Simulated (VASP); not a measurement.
**PdI (zincblende type): single point with PBE**

The system is PdI (zincblende type).

```
Pd I
1.0
     0.00000    2.23810    2.23810
     2.23810    0.00000    2.23810
     2.23810    2.23810    0.00000
Pd I
1 1
Cartesian
  0.0000 0.0000 0.0000
  1.1191 1.1191 1.1191
```

```
Program             : VASP 6.6.1
Task                : single point
Functional          : PBE
Potentials or basis : VASP PAW PBE potentials, release 64 (Pd, I)
Cutoff              : 500 eV
k mesh              : 15 × 15 × 15
Occupations         : fermi-dirac, width 0.1 eV
Spin                : no spin polarisation
```

| Property | Result |
| --- | --- |
| Pressure | 581.6 GPa |
| Band gap on the k mesh | zero (an odd number of electrons rules out a gap without spin polarisation) |

Levels at points of the mesh, in eV from the Fermi level:
```
           k point  band 6  band 7  band 8  band 9  band 10  band 11  band 12  band 13
(0.00, 0.00, 0.00)   -9.67    2.83    3.36    3.36     3.36     7.39     7.39     7.39
```

Wall time 31 s on 1 thread of Intel(R) Xeon(R) Processor (Emerald Rapids), with other jobs on the host, peak memory 0.17 GiB.

Caveat: atoms lie so close that the PAW spheres overlap strongly, which falsifies energies and pressures; the cell stands under pressure; spin-orbit coupling is left out, which moves the levels of the heavy elements; an odd number of electrons without spin polarisation forces a metal; a magnetic or distorted state may lie lower.
